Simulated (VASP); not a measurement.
# GaSb (F-43m) in VASP: further runs

The runs below take GaSb through single point, with r2SCAN.

All numbers are computed with VASP 6.6.1; they aren't measurements. Logs are shortened: lines on timing, memory, paths and dates and some standing lists are left out, and cuts for length are marked.

## Step 1: The cell of the first run

Symmetry: F-43m, No. 216, cubic system. The conventional cell has a = 5.961 Å, b = 5.961 Å, c = 5.961 Å, α = 90.00°, β = 90.00°, γ = 90.00°. Ga (site symmetry -43m) has 4 Sb at 2.58 Å within 3.4 Å. Sb (site symmetry -43m) has 4 Ga at 2.58 Å within 3.4 Å.

## Step 2: Single point, r2SCAN

Contents of POSCAR:

```
GaSb
1.0
    0.0000000000      2.9805292478      2.9805292478
    2.9805292478      0.0000000000      2.9805292478
    2.9805292478      2.9805292478      0.0000000000
Ga Sb
1 1
Direct
    0.0000000000      0.0000000000      0.0000000000
    0.2500000000      0.2500000000      0.2500000000
```

Contents of INCAR.step1:

```
SYSTEM = GaSb
PREC     = Accurate       ! precision mode
ENCUT    = 550            ! plane-wave cutoff, eV
ISMEAR   = 0              ! smearing method
SIGMA    = 0.01           ! smearing width, eV
LREAL    = .False.        ! projectors in reciprocal space
LASPH    = .True.         ! aspherical terms in the spheres
NELM     = 120            ! most SCF steps
NBANDS   = 16             ! bands
GGA      = PE             ! functional
ALGO     = Normal         ! electronic algorithm
EDIFF    = 1E-5           ! SCF threshold, eV
LWAVE    = .True.         ! write WAVECAR
LCHARG   = .False.        ! write CHGCAR
GGA_COMPAT= .False.
```

Contents of INCAR.step2:

```
SYSTEM = GaSb
PREC     = Accurate       ! precision mode
ENCUT    = 550            ! plane-wave cutoff, eV
EDIFF    = 1E-6           ! SCF threshold, eV
ISMEAR   = 0              ! smearing method
SIGMA    = 0.01           ! smearing width, eV
LREAL    = .False.        ! projectors in reciprocal space
LASPH    = .True.         ! aspherical terms in the spheres
NELM     = 120            ! most SCF steps
ALGO     = Normal         ! electronic algorithm
ISIF     = 2              ! what is computed and relaxed
LWAVE    = .False.        ! write WAVECAR
LCHARG   = .False.        ! write CHGCAR
METAGGA  = R2SCAN         ! meta-GGA
LMIXTAU  = .True.       
NBANDS   = 16             ! bands
ISTART   = 1            
GGA_COMPAT= .False.
```

Contents of KPOINTS:

```
Automatic mesh
0
Gamma
  6 6 6
  0 0 0
```

Potentials or basis: VASP PAW PBE potentials, release 64 (Ga_d, Sb).

On the command line:

```sh
> cat potpaw_PBE.64/Ga_d/POTCAR potpaw_PBE.64/Sb/POTCAR > POTCAR
> cp INCAR.step1 INCAR
> mpirun -np 1 vasp_std > vasp.out
> cp INCAR.step2 INCAR
> mpirun -np 1 vasp_std > vasp.out
```

OUTCAR:

```text
SYSTEM = GaSb
   PREC = Accurate
   ENCUT = 550
   EDIFF = 1E-6
   ISMEAR = 0
   LREAL = .False.
   LASPH = .True.
   NELM = 120
   ISIF = 2
   METAGGA = R2SCAN
   ISTART = 1

 ion  position               nearest neighbor table
   1  0.000  0.000  0.000-   2 2.58   2 2.58   2 2.58   2 2.58
   2  0.250  0.250  0.250-   1 2.58   1 2.58   1 2.58   1 2.58

  LATTYP: Found a face centered cubic cell.
 ALAT       =     5.9610584956

  Lattice vectors:

 A1 = (   0.0000000000,   2.9805292478,   2.9805292478)
 A2 = (   2.9805292478,   0.0000000000,   2.9805292478)
 A3 = (   2.9805292478,   2.9805292478,   0.0000000000)

Analysis of symmetry for initial positions (statically):
=====================================================================
 Subroutine PRICEL returns:
 Original cell was already a primitive cell.

 Routine SETGRP: Setting up the symmetry group for a
 face centered cubic supercell.

 Subroutine GETGRP returns: Found 24 space group operations
 (whereof 24 operations were pure point group operations)
 out of a pool of 48 trial point group operations.

The static configuration has the point symmetry T_d .

Analysis of symmetry for dynamics (positions and initial velocities):
=====================================================================
 Subroutine PRICEL returns:
 Original cell was already a primitive cell.

 Routine SETGRP: Setting up the symmetry group for a
 face centered cubic supercell.

 Subroutine GETGRP returns: Found 24 space group operations
 (whereof 24 operations were pure point group operations)
 out of a pool of 48 trial point group operations.

The dynamic configuration has the point symmetry T_d .

 Subroutine INISYM returns: Found 24 space group operations
 (whereof 24 operations are pure point group operations),
 and found     1 'primitive' translations

----------------------------------------------------------------------------------------

                                     Primitive cell

  volume of cell :      52.9554

  direct lattice vectors                    reciprocal lattice vectors
     0.000000000  2.980529248  2.980529248    -0.167755442  0.167755442  0.167755442
     2.980529248  0.000000000  2.980529248     0.167755442 -0.167755442  0.167755442
     2.980529248  2.980529248  0.000000000     0.167755442  0.167755442 -0.167755442

  length of vectors
     4.215104885  4.215104885  4.215104885     0.290560948  0.290560948  0.290560948

[... 70 lines left out ...]
   NELM   =    120;   NELMIN=  2; NELMDL=  0     # of ELM steps
   EDIFF  = 0.1E-05   stopping-criterion for ELM
   LREAL  =      F    real-space projection
   EDIFFG = 0.1E-04   stopping-criterion for IOM
   NSW    =      0    number of steps for IOM
   IBRION =     -1    ionic relax: 0-MD 1-quasi-New 2-CG
   NFREE  =      0    steps in history (QN), initial steepest desc. (CG)
   ISIF   =      2    stress and relaxation
   ISYM   =      2    0-nonsym 1-usesym 2-fastsym
   POTIM  = 0.5000    time-step for ionic-motion
   TEBEG  =    0.0;   TEEND  =   0.0 temperature during run
   PSTRESS=    0.0 pullay stress
   NELECT =      18.0000    total number of electrons
   NUPDOWN=      -1.0000    fix difference up-down
   EMIN   =  10.00;   EMAX   =-10.00  energy-range for DOS
   EFERMI =   0.00;   METHOD = LEGACY
   ISMEAR =     0;   SIGMA  =   0.01  broadening in eV -4-tet -1-fermi 0-gaus
   EFERMI_NEDOS =   21; number of points for ismear=-14 and -15
   IALGO  =     38    algorithm
   IMIX   =      4    mixing-type and parameters
     AMIX     =   0.40;   BMIX     =  1.00
     AMIX_MAG =   1.60;   BMIX_MAG =  1.00
  volume/ion in A,a.u.               =      26.48       178.68
  Fermi-wavevector in a.u.,A,eV,Ry     =   1.142516  2.159042 17.760266  1.305343
  Thomas-Fermi vector in A             =   2.279214
   LORBIT       =      0    0 simple, 1 ext, 2 COOP (PROOUT), +10 PAW based schemes
   METAGGA = R2SCAN    functional components
   LHFCALC =     F    Hartree Fock is set to
   AEXX    =    0.0000 exact exchange contribution
   IVDW    =     0    specifies the selected vdW correction
   LEPSILON=     F    determine dielectric tensor
   LRPA    =     F    only Hartree local field effects (RPA)
 non-spin polarized calculation
 Gauss-broadening in eV      SIGMA  =   0.01
  energy-cutoff  :      550.00
  volume of cell :       52.96
 maximum number of plane-waves:      1572
   NGX = 17   NGY = 17   NGZ = 17

 number of electron      18.0000014 magnetization

 Free energy of the ion-electron system (eV)
  ---------------------------------------------------
  ext. energy  EPLUGINS =         0.00000000
  ---------------------------------------------------
  free energy    TOTEN  =       -37.50130159 eV

  energy without entropy =      -37.50130159  energy(sigma->0) =      -37.50130159

 E-fermi :   5.6129     XC(G=0): -10.0853

 val. band max:        5.5353940524   @ k =   0.0000   0.0000   0.0000
 cond. band min:       6.4055945026   @ k =   0.5000   0.0000   0.0000
 fundamental gap:      0.8702004502
 Fermi energy:         5.6128856072

 k-point     1 :       0.0000    0.0000    0.0000
  band No.  band energies     occupation
      1     -10.1437      2.00000
      2     -10.1437      2.00000
      3     -10.1437      2.00000
      4     -10.0729      2.00000
      5     -10.0729      2.00000
      6      -6.9916      2.00000
[... 281 lines left out ...]
      3     -10.1105      2.00000
      4     -10.0847      2.00000
      5     -10.0708      2.00000
      6      -3.9915      2.00000
[... 8 lines left out ...]
     15      16.6646      0.00000
     16      17.9493      0.00000

------------------------ aborting loop because EDIFF is reached ----------------------------------------

  FORCE on cell =-STRESS in cart. coord.  units (eV):
  Direction    XX          YY          ZZ          XY          YZ          ZX
  --------------------------------------------------------------------------------------
  -------------------------------------------------------------------------------------
  Total        1.8730102      1.8730102      1.8730102     -0.0000000      0.0000000     -0.0000000
  in kB       56.6683505     56.6683505     56.6683505     -0.0000000      0.0000000     -0.0000000
  external PRESSURE =      56.6683505 kB  Pullay stress =       0.0000000 kB

 VOLUME and BASIS-vectors are now :
 -----------------------------------------------------------------------------
  energy-cutoff  :      550.00
  volume of cell :       52.96
      direct lattice vectors                 reciprocal lattice vectors
     0.000000000  2.980529248  2.980529248    -0.167755442  0.167755442  0.167755442
     2.980529248  0.000000000  2.980529248     0.167755442 -0.167755442  0.167755442
     2.980529248  2.980529248  0.000000000     0.167755442  0.167755442 -0.167755442

 POSITION                                       TOTAL-FORCE (eV/Angst)
 -----------------------------------------------------------------------------------
      0.00000      0.00000      0.00000        -0.000000     -0.000000      0.000000
      1.49026      1.49026      1.49026         0.000000      0.000000     -0.000000
 -----------------------------------------------------------------------------------
    total drift:                               -0.000001     -0.000001     -0.000001

  FREE ENERGIE OF THE ION-ELECTRON SYSTEM (eV)
  ---------------------------------------------------
  free  energy   TOTEN  =       -37.5013015933 eV

  energy  without entropy=      -37.5013015933  energy(sigma->0) =      -37.50130159
```

It took 52 s on 1 thread of Intel Xeon 8481C, shared host; peak memory 0.19 GiB.

What came out:

| Quantity | Value |
| --- | --- |
| Free energy | -37.5013 eV |
| Pressure | 5.7 GPa |
| Band gap on the k mesh | 0.87 eV (least direct gap 1.06 eV) |

Caveat: the cell stands under pressure; the PAW data sets were made with another functional, which shifts forces and pressure a little; spin-orbit coupling is left out, which moves the levels of the heavy elements.

## Step 3: Single point, r2SCAN

This run uses another cell than the first one, of 25.76 Å³/atom.

Contents of POSCAR:

```
GaSb
1.0
    0.0000000000      2.9534320275      2.9534320275
    2.9534320275      0.0000000000      2.9534320275
    2.9534320275      2.9534320275      0.0000000000
Ga Sb
1 1
Direct
    0.0000000000      0.0000000000      0.0000000000
    0.2500000000      0.2500000000      0.2500000000
```

Contents of INCAR.step1:

```
SYSTEM = GaSb
ALGO = Normal
EDIFF = 1E-5
ENCUT = 550
GGA = PE
GGA_COMPAT = .False.
ISMEAR = 0
LASPH = .True.
LCHARG = .False.
LREAL = .False.
LWAVE = .True.
NBANDS = 16
NELM = 120
PREC = Accurate
SIGMA = 0.01
```

Contents of INCAR.step2:

```
SYSTEM = GaSb
ALGO = Normal
EDIFF = 1E-6
ENCUT = 550
GGA_COMPAT = .False.
ISIF = 2
ISMEAR = 0
ISTART = 1
LASPH = .True.
LCHARG = .False.
LMIXTAU = .True.
LREAL = .False.
LWAVE = .False.
METAGGA = R2SCAN
NBANDS = 16
NELM = 120
PREC = Accurate
SIGMA = 0.01
```

Contents of KPOINTS:

```
k-points
0
Gamma
  6 6 6
  0 0 0
```

Potentials or basis: VASP PAW PBE potentials, release 64 (Ga_d, Sb).

On the command line:

```sh
> cat potpaw_PBE.64/Ga_d/POTCAR potpaw_PBE.64/Sb/POTCAR > POTCAR
> cp INCAR.step1 INCAR
> mpirun -np 1 vasp_std > vasp.out
> cp INCAR.step2 INCAR
> mpirun -np 1 vasp_std > vasp.out
```

OUTCAR:

```text
SYSTEM = GaSb
   EDIFF = 1E-6
   ENCUT = 550
   ISIF = 2
   ISMEAR = 0
   ISTART = 1
   LASPH = .True.
   LREAL = .False.
   METAGGA = R2SCAN
   NELM = 120
   PREC = Accurate

 ion  position               nearest neighbor table
   1  0.000  0.000  0.000-   2 2.56   2 2.56   2 2.56   2 2.56
   2  0.250  0.250  0.250-   1 2.56   1 2.56   1 2.56   1 2.56

  LATTYP: Found a face centered cubic cell.
 ALAT       =     5.9068640550

  Lattice vectors:

 A1 = (   0.0000000000,   2.9534320275,   2.9534320275)
 A2 = (   2.9534320275,   0.0000000000,   2.9534320275)
 A3 = (   2.9534320275,   2.9534320275,   0.0000000000)

Analysis of symmetry for initial positions (statically):
=====================================================================
 Subroutine PRICEL returns:
 Original cell was already a primitive cell.

 Routine SETGRP: Setting up the symmetry group for a
 face centered cubic supercell.

 Subroutine GETGRP returns: Found 24 space group operations
 (whereof 24 operations were pure point group operations)
 out of a pool of 48 trial point group operations.

The static configuration has the point symmetry T_d .

Analysis of symmetry for dynamics (positions and initial velocities):
=====================================================================
 Subroutine PRICEL returns:
 Original cell was already a primitive cell.

 Routine SETGRP: Setting up the symmetry group for a
 face centered cubic supercell.

 Subroutine GETGRP returns: Found 24 space group operations
 (whereof 24 operations were pure point group operations)
 out of a pool of 48 trial point group operations.

The dynamic configuration has the point symmetry T_d .

 Subroutine INISYM returns: Found 24 space group operations
 (whereof 24 operations are pure point group operations),
 and found     1 'primitive' translations

----------------------------------------------------------------------------------------
[... 101 lines left out ...]
   IALGO  =     38    algorithm
   IMIX   =      4    mixing-type and parameters
     AMIX     =   0.40;   BMIX     =  1.00
     AMIX_MAG =   1.60;   BMIX_MAG =  1.00
  volume/ion in A,a.u.               =      25.76       173.85
  Fermi-wavevector in a.u.,A,eV,Ry     =   1.152998  2.178851 18.087656  1.329405
  Thomas-Fermi vector in A             =   2.289645
   LORBIT       =      0    0 simple, 1 ext, 2 COOP (PROOUT), +10 PAW based schemes
   METAGGA = R2SCAN    functional components
   LHFCALC =     F    Hartree Fock is set to
   AEXX    =    0.0000 exact exchange contribution
   IVDW    =     0    specifies the selected vdW correction
   LEPSILON=     F    determine dielectric tensor
   LRPA    =     F    only Hartree local field effects (RPA)
 non-spin polarized calculation
 Gauss-broadening in eV      SIGMA  =   0.01
  energy-cutoff  :      550.00
  volume of cell :       51.52
 maximum number of plane-waves:      1527
   NGX = 15   NGY = 15   NGZ = 15

 number of electron      18.0000010 magnetization

 Free energy of the ion-electron system (eV)
  ---------------------------------------------------
  ext. energy  EPLUGINS =         0.00000000
  ---------------------------------------------------
  free energy    TOTEN  =       -37.44067337 eV

  energy without entropy =      -37.44067337  energy(sigma->0) =      -37.44067337

 E-fermi :   5.9634     XC(G=0): -10.2169

 val. band max:        5.8504838777   @ k =   0.0000   0.0000   0.0000
 cond. band min:       6.7899967923   @ k =   0.5000   0.0000   0.0000
 fundamental gap:      0.9395129146
 Fermi energy:         5.9633878054

 k-point     1 :       0.0000    0.0000    0.0000
  band No.  band energies     occupation
      1      -9.9010      2.00000
      2      -9.9010      2.00000
      3      -9.9010      2.00000
      4      -9.8243      2.00000
      5      -9.8243      2.00000
      6      -6.9008      2.00000
[... 281 lines left out ...]
      3      -9.8647      2.00000
      4      -9.8375      2.00000
      5      -9.8223      2.00000
      6      -3.7696      2.00000
[... 8 lines left out ...]
     15      17.1719      0.00000
     16      18.4118      0.00000

------------------------ aborting loop because EDIFF is reached ----------------------------------------

  FORCE on cell =-STRESS in cart. coord.  units (eV):
  Direction    XX          YY          ZZ          XY          YZ          ZX
  --------------------------------------------------------------------------------------
  -------------------------------------------------------------------------------------
  Total        2.5576298      2.5576298      2.5576298     -0.0000000     -0.0000000     -0.0000000
  in kB       79.5311633     79.5311633     79.5311633     -0.0000000     -0.0000000     -0.0000000
  external PRESSURE =      79.5311633 kB  Pullay stress =       0.0000000 kB

 VOLUME and BASIS-vectors are now :
 -----------------------------------------------------------------------------
  energy-cutoff  :      550.00
  volume of cell :       51.52
      direct lattice vectors                 reciprocal lattice vectors
     0.000000000  2.953432027  2.953432027    -0.169294568  0.169294568  0.169294568
     2.953432027  0.000000000  2.953432027     0.169294568 -0.169294568  0.169294568
     2.953432027  2.953432027  0.000000000     0.169294568  0.169294568 -0.169294568

 POSITION                                       TOTAL-FORCE (eV/Angst)
 -----------------------------------------------------------------------------------
      0.00000      0.00000      0.00000         0.000000      0.000000      0.000000
      1.47672      1.47672      1.47672        -0.000000     -0.000000     -0.000000
 -----------------------------------------------------------------------------------
    total drift:                               -0.000001     -0.000001     -0.000001

  FREE ENERGIE OF THE ION-ELECTRON SYSTEM (eV)
  ---------------------------------------------------
  free  energy   TOTEN  =       -37.4406733676 eV

  energy  without entropy=      -37.4406733676  energy(sigma->0) =      -37.44067337
```

OUTCAR.step1:

```text
SYSTEM = GaSb
   EDIFF = 1E-5
   ENCUT = 550
   GGA = PE
   ISMEAR = 0
   LASPH = .True.
   LREAL = .False.
[... 513 lines left out ...]
      0.00000      0.00000      0.00000         0.000000      0.000000      0.000000
      1.47672      1.47672      1.47672        -0.000000     -0.000000     -0.000000
 -----------------------------------------------------------------------------------
    total drift:                                0.000001      0.000001      0.000000

  FREE ENERGIE OF THE ION-ELECTRON SYSTEM (eV)
  ---------------------------------------------------
  free  energy   TOTEN  =        -7.1146355016 eV

  energy  without entropy=       -7.1146355016  energy(sigma->0) =       -7.11463550
```

OSZICAR.step1:

```text
N       E                     dE             d eps       ncg     rms          rms(c)
DAV:   1     0.862403171173E+02    0.86240E+02   -0.90287E+03   512   0.152E+03
DAV:   2    -0.516291820341E+00   -0.86757E+02   -0.83842E+02   592   0.309E+02
DAV:   3    -0.707479209784E+01   -0.65585E+01   -0.65415E+01   592   0.662E+01
DAV:   4    -0.718663275623E+01   -0.11184E+00   -0.11182E+00   656   0.964E+00
DAV:   5    -0.718916085143E+01   -0.25281E-02   -0.25280E-02   624   0.132E+00    0.366E+00
DAV:   6    -0.713242126426E+01    0.56740E-01   -0.65911E-02   760   0.423E+00    0.222E+00
DAV:   7    -0.711307928803E+01    0.19342E-01   -0.50112E-02   616   0.183E+00    0.369E-01
DAV:   8    -0.711414827891E+01   -0.10690E-02   -0.47735E-03   616   0.818E-01    0.119E-01
DAV:   9    -0.711464469873E+01   -0.49642E-03   -0.81869E-04   608   0.205E-01    0.444E-02
DAV:  10    -0.711463550161E+01    0.91971E-05   -0.28491E-05   680   0.373E-02
   1 F= -.71146355E+01 E0= -.71146355E+01  d E =-.594238E-43
```

Wall time 76 s (1 thread of Intel Xeon 8481C, shared host); peak memory 0.19 GiB.

What came out:

| Property | Result |
| --- | --- |
| Free energy | -37.4407 eV |
| Pressure | 8.0 GPa |
| Band gap on the k mesh | 0.94 eV (least direct gap 1.28 eV) |

Caveat: the cell stands under pressure; the PAW data sets were made with another functional, which shifts forces and pressure a little; spin-orbit coupling is left out, which moves the levels of the heavy elements. r2SCAN opens gaps a little over a GGA but as a rule still falls short of measured ones.

(Continued in part 2 of 2.)
